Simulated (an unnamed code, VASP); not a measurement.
## One calculation of Ca2TiSiP4, two programs

```
Ca Ti Si P
1.0
     4.85512    0.00000    0.00000
     0.00000    4.85512    0.00000
     0.00000    0.00000    4.85512
Ca Ti Si P
2 1 1 4
Direct
  0.50000 0.00000 0.00000
  0.00000 0.50000 0.00000
  0.50000 0.50000 0.50000
  0.00000 0.00000 0.50000
  0.75000 0.25000 0.25000
  0.25000 0.75000 0.25000
  0.25000 0.25000 0.75000
  0.75000 0.75000 0.75000
```

Alike in both runs: task single point; functional PBE; k mesh 4 × 4 × 4; occupations gaussian, width 0.1 eV; no spin polarisation.

```csv
,VASP,unnamed code
version,VASP 6.6.1,unnamed code
potentials or method,"VASP PAW PBE potentials, release 64 (Ca_sv, Ti_sv, Si, P)","scalar-relativistic, plane waves, PAW"
plane-wave cutoff (eV),520,420
valence electrons in the cell,56,56
```

```tsv
	VASP	unnamed code	unnamed code less VASP
gap on the k mesh at the Fermi level (eV)	none	none	-
rms of the force components (eV/Å)	2.278	2.241	-0.0367
```

Atom by atom the forces differ by 0.037 eV/Å (rms over components). A gap of «none» marks a metal or a gap that the smearing closes.

Run times:

- unnamed code: 15 s of wall time on 1 thread of an Intel Xeon at 2.5 GHz (Skylake/Cascade Lake), started by `dft run input.yaml --threads 1 --pin off --max-ram 2560MiB --backend cpu --events-out ev --progress --plain --runs-dir out`.

Each run was timed once on a shared host, so it is rough. A time includes anything else that the run computed. The unnamed code was a development build.
